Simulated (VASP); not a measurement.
**TiW2N3: relaxation of cell and atoms with PBE**

The system is TiW2N3.

```
Ti W N
1.0
     3.15337    0.00000    0.00000
    -1.57668    2.73090    0.00000
     0.00000    0.00000    9.26371
Ti W N
1 2 3
Cartesian
  0.0000 1.8206 0.0000
  0.0000 1.8206 3.0879
  0.0000 1.8206 6.1758
  0.0000 0.0000 7.7198
  0.0000 0.0000 1.5440
  0.0000 0.0000 4.6319
```

| Property | Result |
| --- | --- |
| Program | VASP 6.6.1 |
| Task | relaxation of cell and atoms |
| Functional | PBE |
| Potentials or basis | VASP PAW PBE potentials, release 64 (Ti_sv, W_sv, N) |
| Cutoff | 600 eV |
| k mesh | 6 × 6 × 2 |
| Occupations | gaussian, width 0.1 eV |
| Spin | collinear spin |
| Starting moments | [1.0, 0.0, 0.0, 0.0, 0.0, 0.0] μB |
| Dipole correction | no |
| Further INCAR settings | ALGO = Normal; EDIFF = 1e-07; IBRION = 2; EDIFFG = -0.04; NSW = 90; ISIF = 3 |

The relaxed volume is 10.16 Å³/atom, the relaxed cell is a = 2.879 Å, b = 2.879 Å, c = 8.492 Å, α = 90.00°, β = 90.00°, γ = 120.00° and the space group after relaxing (to 0.1 Å) is P-6m2 (No. 187). The pressure after relaxing is 0.0 GPa, the largest force after relaxing is 0.032 eV/Å and the net moment is 0.00 μB per cell. The valence electrons inside the program's atomic spheres are Ti 10.39; W 12.10; N 3.69, 3.68 (each value once).

Forces on the atoms (eV/Å):
```
Ti   0.000  0.000  0.000
W    0.000  0.000 -0.024
W    0.000  0.000  0.024
N    0.000  0.000 -0.032
N    0.000  0.000  0.032
N    0.000  0.000  0.000
```

Final structure:
```
Ti W N
1.0
     2.87901    0.00000    0.00000
    -1.43950    2.49330    0.00000
     0.00000    0.00000    8.49215
Ti W N
1 2 3
Direct
  0.33333 0.66667 0.00000
  0.33333 0.66667 0.33043
  0.33333 0.66667 0.66957
  0.00000 0.00000 0.83018
  0.00000 0.00000 0.16982
  0.00000 0.00000 0.50000
```

Levels at points of the mesh, in eV from the Fermi level:
Spin up:
```
           k point  band 25  band 26  band 27  band 28  band 29  band 30
(0.00, 0.00, 0.00)    -3.89    -1.48    -1.48    -0.66    -0.50    -0.50
(0.50, 0.00, 0.00)    -4.05    -2.51    -0.90     1.13     1.42     1.43
(0.00, 0.00, 0.50)    -2.48    -2.45    -1.44    -1.44     0.33     0.33
(0.50, 0.00, 0.50)    -3.69    -3.06    -0.90     1.47     1.48     1.82
```
Spin down:
```tsv
k point	band 23	band 24	band 25	band 26	band 27	band 28	band 29	band 30	band 31	band 32
(0.00, 0.00, 0.00)	-4.73	-4.73	-3.89	-1.48	-1.48	-0.66	-0.50	-0.50	0.41	1.71
(0.50, 0.00, 0.00)	-5.52	-4.36	-4.05	-2.51	-0.90	1.13	1.42	1.43	2.31	2.47
(0.00, 0.00, 0.50)	-4.68	-4.68	-2.48	-2.45	-1.44	-1.44	0.33	0.33	0.34	0.34
(0.50, 0.00, 0.50)	-4.96	-4.60	-3.69	-3.06	-0.90	1.47	1.48	1.82	1.90	2.66
```

It took 29 min on 1 thread of Oxide Virtual Turin-like Processor, on a shared host, peak memory 0.3 GiB.

Caveat: the k points lie up to 0.42 Å⁻¹ apart in the final cell; the volume moved by over 15 % at a fixed basis, so the end points are rough; spin-orbit coupling is left out, which moves the levels of the heavy elements.
